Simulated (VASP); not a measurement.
# Cu (I4/mmm) in VASP: a series of runs

Aim: see how the results for Cu move with the level of theory and the settings. Levels: revPBE, PBE0, RPBE. Tasks: single point, relaxation of cell and atoms.

Everything below comes from runs of VASP 6.6.1. Logs are shortened: lines on timing, memory, paths and dates and some standing lists are left out, and cuts for length are marked.

## 1. The cell of the first run

The structure is tetragonal, space group I4/mmm (No. 139). Conventional cell: a = 2.975 Å, b = 2.975 Å, c = 2.787 Å, α = 90.00°, β = 90.00°, γ = 90.00°. Cu (site symmetry 4/mmm) has 14 Cu at 2.52 to 2.98 Å within 3.3 Å.

## 2. Single point, revPBE

INCAR reads:

```
SYSTEM = Cu
PREC = Accurate
ENCUT = 820
EDIFF = 1E-6
ISMEAR = -1
SIGMA = 0.05
LREAL = .FALSE.
LASPH = .TRUE.
NELM = 120
ALGO = Normal
ISIF = 2
LWAVE = .FALSE.
LCHARG = .FALSE.
GGA = RE
NBANDS = 16
GGA_COMPAT = .FALSE.
```

KPOINTS reads:

```
regular mesh
0
G
  13 13 13
  0 0 0
```

POSCAR reads:

```
Cu
1.0
   -1.4876334152      1.4876334152      1.3934522693
    1.4876334152     -1.4876334152      1.3934522693
    1.4876334152      1.4876334152     -1.3934522693
Cu
1
Direct
    0.0000000000      0.0000000000      0.0000000000
```

Potentials or basis: VASP PAW PBE potentials, release 64 (Cu_sv_GW).

Launch:

```console
cat potpaw_PBE.64/Cu_sv_GW/POTCAR > POTCAR
mpirun -np 1 vasp_std > vasp.out
```

OUTCAR:

```text
SYSTEM = Cu
   PREC = Accurate
   ENCUT = 820
   EDIFF = 1E-6
   ISMEAR = -1
   LREAL = .FALSE.
   LASPH = .TRUE.
   NELM = 120
   ISIF = 2
   GGA = RE

 ion  position               nearest neighbor table
   1  0.000  0.000  0.000-

  LATTYP: Found a body centered tetragonal cell.
 ALAT       =     2.9752668304
 C/A-ratio  =     0.9366906222

  Lattice vectors:

 A1 = (  -1.4876334152,   1.4876334152,   1.3934522693)
 A2 = (   1.4876334152,  -1.4876334152,   1.3934522693)
 A3 = (   1.4876334152,   1.4876334152,  -1.3934522693)

Analysis of symmetry for initial positions (statically):
=====================================================================
 Subroutine PRICEL returns:
 Original cell was already a primitive cell.

 Routine SETGRP: Setting up the symmetry group for a
 body centered tetragonal supercell.

 Subroutine GETGRP returns: Found 16 space group operations
 (whereof 16 operations were pure point group operations)
 out of a pool of 16 trial point group operations.

The static configuration has the point symmetry D_4h.

Analysis of symmetry for dynamics (positions and initial velocities):
=====================================================================
 Subroutine PRICEL returns:
 Original cell was already a primitive cell.

 Routine SETGRP: Setting up the symmetry group for a
 body centered tetragonal supercell.

 Subroutine GETGRP returns: Found 16 space group operations
 (whereof 16 operations were pure point group operations)
 out of a pool of 16 trial point group operations.

The dynamic configuration has the point symmetry D_4h.

 Subroutine INISYM returns: Found 16 space group operations
 (whereof 16 operations are pure point group operations),
 and found     1 'primitive' translations

----------------------------------------------------------------------------------------

                                     Primitive cell

  volume of cell :      12.3351

  direct lattice vectors                    reciprocal lattice vectors
    -1.487633415  1.487633415  1.393452269     0.000000000  0.336104308  0.358821045
     1.487633415 -1.487633415  1.393452269     0.336104308  0.000000000  0.358821045
     1.487633415  1.487633415 -1.393452269     0.336104308  0.336104308  0.000000000

  length of vectors
     2.523453107  2.523453107  2.523453107     0.491648908  0.491648908  0.475323271

  position of ions in fractional coordinates (direct lattice)
     0.000000000  0.000000000  0.000000000

  ion indices of the primitive-cell ions
   primitive index   ion index
                 1           1

----------------------------------------------------------------------------------------

 KPOINTS: regular mesh

Automatic generation of k-mesh.
 Grid dimensions read from file:
 generate k-points for:   13   13   13

 Generating k-lattice:

  Cartesian coordinates                     Fractional coordinates (reciprocal lattice)
     0.000000000  0.025854178  0.027601619     0.076923077  0.000000000  0.000000000
     0.025854178  0.000000000  0.027601619     0.000000000  0.076923077  0.000000000
     0.025854178  0.025854178  0.000000000     0.000000000  0.000000000  0.076923077

  Length of vectors
     0.037819147  0.037819147  0.036563329

  Shift w.r.t. Gamma in fractional coordinates (k-lattice)
     0.000000000  0.000000000  0.000000000

 Subroutine IBZKPT returns following result:
 ===========================================

 Found    196 irreducible k-points:

 Following reciprocal coordinates:
            Coordinates               Weight
  0.000000  0.000000  0.000000      1.000000
  0.076923 -0.000000  0.000000      8.000000
  0.153846 -0.000000  0.000000      8.000000
  0.230769 -0.000000  0.000000      8.000000
  0.307692 -0.000000  0.000000      8.000000
  0.384615 -0.000000  0.000000      8.000000
[... 16 lines left out ...]
  0.384615  0.153846  0.000000     16.000000
  0.461538  0.153846  0.000000     16.000000
 [... further k-points ...]
   k-points           NKPTS =    196   k-points in BZ     NKDIM =    196   number of bands    NBANDS=     16
   number of dos      NEDOS =    301   number of ions     NIONS =      1
   total plane-waves  NPLWV =  13824
   dimension x,y,z NGX =    24 NGY =   24 NGZ =   24
   dimension x,y,z NGXF=    48 NGYF=   48 NGZF=   48
   ions per type =               1
   NGX,Y,Z   is equivalent  to a cutoff of  15.81, 15.81, 15.81 a.u.
   NGXF,Y,Z  is equivalent  to a cutoff of  31.62, 31.62, 31.62 a.u.
 SYSTEM =  Cu
   PREC   = accura    normal or accurate (medium, high low for compatibility)
   ISTART =      0    job   : 0-new  1-cont  2-samecut
   ICHARG =      2    charge: 1-file 2-atom 10-const
   ISPIN  =      1    spin polarized calculation?
   LNONCOLLINEAR =      F non collinear calculations
   LSORBIT =      F    spin-orbit coupling
   LASPH  =      T    aspherical Exc in radial PAW
   ENCUT  =  820.0 eV  60.27 Ry    7.76 a.u.   5.89  5.89  5.89*2*pi/ulx,y,z
   NELM   =    120;   NELMIN=  2; NELMDL= -5     # of ELM steps
   EDIFF  = 0.1E-05   stopping-criterion for ELM
   LREAL  =      F    real-space projection
   EDIFFG = 0.1E-04   stopping-criterion for IOM
   NSW    =      0    number of steps for IOM
   IBRION =     -1    ionic relax: 0-MD 1-quasi-New 2-CG
   NFREE  =      0    steps in history (QN), initial steepest desc. (CG)
   ISIF   =      2    stress and relaxation
   ISYM   =      2    0-nonsym 1-usesym 2-fastsym
   POTIM  = 0.5000    time-step for ionic-motion
   TEBEG  =    0.0;   TEEND  =   0.0 temperature during run
   PSTRESS=    0.0 pullay stress
   NELECT =      19.0000    total number of electrons
   NUPDOWN=      -1.0000    fix difference up-down
   EMIN   =  10.00;   EMAX   =-10.00  energy-range for DOS
   EFERMI =   0.00;   METHOD = LEGACY
   ISMEAR =    -1;   SIGMA  =   0.05  broadening in eV -4-tet -1-fermi 0-gaus
   EFERMI_NEDOS =   21; number of points for ismear=-14 and -15
   IALGO  =     38    algorithm
   IMIX   =      4    mixing-type and parameters
     AMIX     =   0.40;   BMIX     =  1.00
     AMIX_MAG =   1.60;   BMIX_MAG =  1.00
  volume/ion in A,a.u.               =      12.34        83.24
  Fermi-wavevector in a.u.,A,eV,Ry     =   1.890651  3.572812 48.634861  3.574561
  Thomas-Fermi vector in A             =   2.931970
   LORBIT       =      0    0 simple, 1 ext, 2 COOP (PROOUT), +10 PAW based schemes
   GGA     = RE    functional components
   LHFCALC =     F    Hartree Fock is set to
   AEXX    =    0.0000 exact exchange contribution
   IVDW    =     0    specifies the selected vdW correction
   LEPSILON=     F    determine dielectric tensor
   LRPA    =     F    only Hartree local field effects (RPA)
 non-spin polarized calculation
  energy-cutoff  :      820.00
  volume of cell :       12.34
 maximum number of plane-waves:       677
   NGX = 11   NGY = 11   NGZ = 11

 number of electron      18.9999999 magnetization

 Free energy of the ion-electron system (eV)
  ---------------------------------------------------
  ext. energy  EPLUGINS =         0.00000000
  ---------------------------------------------------
  free energy    TOTEN  =        -3.38372598 eV

  energy without entropy =       -3.38093319  energy(sigma->0) =       -3.38232958

 E-fermi :   7.1061     XC(G=0): -12.9421

 val. band max:        7.0934181870   @ k =  -0.2308   0.4615   0.0769
 cond. band min:       7.1093277440   @ k =  -0.3077   0.3846   0.2308
 fundamental gap:      0.0159095570
 Fermi energy:         7.1060934447

 k-point     1 :       0.0000    0.0000    0.0000
  band No.  band energies     occupation
      1    -105.4072      2.00000
      2     -62.6783      2.00000
      3     -62.6734      2.00000
      4     -62.6734      2.00000
      5      -1.8963      2.00000
      6       4.0863      2.00000
[... 8 lines left out ...]
     15      34.5146      0.00000
     16      34.7203      0.00000

 k-point     2 :       0.0769   -0.0000    0.0000
  band No.  band energies     occupation
      1    -105.4064      2.00000
      2     -62.6822      2.00000
      3     -62.6754      2.00000
      4     -62.6747      2.00000
      5      -1.6702      2.00000
      6       4.0980      2.00000
[... 8 lines left out ...]
     15      33.2011      0.00000
     16      34.0951      0.00000

 k-point     3 :       0.1538   -0.0000    0.0000
  band No.  band energies     occupation
      1    -105.4044      2.00000
      2     -62.6964      2.00000
      3     -62.6808      2.00000
      4     -62.6757      2.00000
      5      -1.0070      2.00000
      6       4.0290      2.00000
[... 8 lines left out ...]
     15      31.9668      0.00000
     16      34.6383      0.00000

 k-point     4 :       0.2308   -0.0000    0.0000
  band No.  band energies     occupation
      1    -105.4015      2.00000
      2     -62.7169      2.00000
      3     -62.6887      2.00000
      4     -62.6761      2.00000
      5       0.0316      2.00000
      6       3.8760      2.00000
[... 8 lines left out ...]
     15      31.0978      0.00000
     16      35.8098      0.00000

 k-point     5 :       0.3077   -0.0000    0.0000
  band No.  band energies     occupation
      1    -105.3985      2.00000
      2     -62.7391      2.00000
      3     -62.6970      2.00000
      4     -62.6765      2.00000
      5       1.2487      2.00000
      6       3.7060      2.00000
[... 8 lines left out ...]
     15      30.5680      0.00000
     16      37.3190      0.00000

 k-point     6 :       0.3846   -0.0000    0.0000
  band No.  band energies     occupation
      1    -105.3960      2.00000
      2     -62.7573      2.00000
      3     -62.7039      2.00000
      4     -62.6769      2.00000
      5       2.1209      2.00000
      6       3.5653      2.00000
[... 8 lines left out ...]
     15      30.2912      0.00000
     16      38.8343      0.00000

 k-point     7 :       0.4615   -0.0000    0.0000
  band No.  band energies     occupation
      1    -105.3945      2.00000
      2     -62.7675      2.00000
      3     -62.7076      2.00000
      4     -62.6770      2.00000
      5       2.3878      2.00000
      6       3.4865      2.00000
[... 8 lines left out ...]
     15      30.1804      0.00000
     16      39.8249      0.00000

 k-point     8 :       0.0769    0.0769    0.0000
  band No.  band energies     occupation
      1    -105.4050      2.00000
      2     -62.6924      2.00000
      3     -62.6774      2.00000
      4     -62.6771      2.00000
      5      -1.2106      2.00000
      6       4.0811      2.00000
[... 8 lines left out ...]
     15      32.9887      0.00000
     16      33.2553      0.00000

 k-point     9 :       0.1538    0.0769    0.0000
  band No.  band energies     occupation
      1    -105.4025      2.00000
      2     -62.7099      2.00000
      3     -62.6838      2.00000
      4     -62.6783      2.00000
      5      -0.3423      2.00000
      6       3.9641      2.00000
[... 8 lines left out ...]
     15      32.5701      0.00000
     16      33.7823      0.00000
[... 172 lines left out ...]
 k-point    19 :      -0.0769    0.0769    0.0000
  band No.  band energies     occupation
      1    -105.4064      2.00000
      2     -62.6799      2.00000
      3     -62.6786      2.00000
      4     -62.6731      2.00000
      5      -1.6852      2.00000
      6       4.0914      2.00000
[... 8 lines left out ...]
     15      33.3300      0.00000
     16      33.5921      0.00000

 k-point    20 :       0.1538    0.1538    0.0000
  band No.  band energies     occupation
      1    -105.4000      2.00000
      2     -62.7268      2.00000
      3     -62.6886      2.00000
      4     -62.6825      2.00000
      5       0.6676      2.00000
      6       3.8852      2.00000
[... 8 lines left out ...]
     15      32.9602      0.00000
     16      34.9118      0.00000

 k-point    21 :       0.2308    0.1538    0.0000
  band No.  band energies     occupation
      1    -105.3973      2.00000
      2     -62.7432      2.00000
      3     -62.6979      2.00000
      4     -62.6839      2.00000
      5       1.8039      2.00000
      6       3.7551      2.00000
[... 8 lines left out ...]
     15      33.4417      0.00000
     16      35.5936      0.00000

 k-point    22 :       0.3077    0.1538    0.0000
  band No.  band energies     occupation
      1    -105.3951      2.00000
      2     -62.7555      2.00000
      3     -62.7072      2.00000
      4     -62.6842      2.00000
      5       2.5440      2.00000
      6       3.6104      2.00000
[... 8 lines left out ...]
     15      34.2848      0.00000
     16      35.7946      0.00000

 k-point    23 :       0.3846    0.1538    0.0000
  band No.  band energies     occupation
      1    -105.3939      2.00000
      2     -62.7617      2.00000
      3     -62.7130      2.00000
      4     -62.6839      2.00000
      5       2.7289      2.00000
      6       3.5431      2.00000
[... 8 lines left out ...]
     15      34.8291      0.00000
     16      36.6713      0.00000

 k-point    24 :       0.4615    0.1538    0.0000
  band No.  band energies     occupation
      1    -105.3941      2.00000
      2     -62.7610      2.00000
      3     -62.7136      2.00000
      4     -62.6833      2.00000
      5       2.7231      2.00000
      6       3.5501      2.00000
[... 8 lines left out ...]
     15      35.1438      0.00000
     16      37.8955      0.00000

 [... further k-points ...]
[... 5 lines left out ...]
  --------------------------------------------------------------------------------------
  -------------------------------------------------------------------------------------
  Total       -0.0268512     -0.0268512     -0.0258052      0.0000000     -0.0000000      0.0000000
  in kB       -3.4876236     -3.4876236     -3.3517686      0.0000000     -0.0000000      0.0000000
  external PRESSURE =      -3.4423386 kB  Pullay stress =       0.0000000 kB

 VOLUME and BASIS-vectors are now :
 -----------------------------------------------------------------------------
  energy-cutoff  :      820.00
  volume of cell :       12.34
      direct lattice vectors                 reciprocal lattice vectors
    -1.487633415  1.487633415  1.393452269     0.000000000  0.336104308  0.358821045
     1.487633415 -1.487633415  1.393452269     0.336104308  0.000000000  0.358821045
     1.487633415  1.487633415 -1.393452269     0.336104308  0.336104308  0.000000000

 POSITION                                       TOTAL-FORCE (eV/Angst)
 -----------------------------------------------------------------------------------
      0.00000      0.00000      0.00000         0.000000      0.000000     -0.000000
 -----------------------------------------------------------------------------------
    total drift:                                0.000000      0.000000      0.000000

  FREE ENERGIE OF THE ION-ELECTRON SYSTEM (eV)
  ---------------------------------------------------
  free  energy   TOTEN  =        -3.3837259800 eV

  energy  without entropy=       -3.3809331872  energy(sigma->0) =       -3.38232958
```

Run time: 27 s. Hardware: 1 thread of Intel Xeon Platinum 8488C (Sapphire Rapids), shared host; peak memory 0.22 GiB.

What came out:

| Item | Value |
| --- | --- |
| Free energy | -3.3837 eV |
| Pressure | -0.3 GPa |
| Band gap on the k mesh | zero (an odd number of electrons rules out a gap without spin polarisation) |

Levels at points of the mesh, in eV from the Fermi level:
| k point | band 6 | band 7 | band 8 | band 9 | band 10 | band 11 | band 12 | band 13 | band 14 | band 15 |
| --- | --- | --- | --- | --- | --- | --- | --- | --- | --- | --- |
| (0.00, 0.00, 0.00) | -3.02 | -2.77 | -2.77 | -2.06 | -1.80 | 23.90 | 23.90 | 25.71 | 27.41 | 27.41 |

Caveat: the PAW data sets were made with another functional, which shifts forces and pressure a little.

(Continued in part 2 of 2.)

The gap in the log of VASP goes by the Fermi energy; the results here count the filled bands.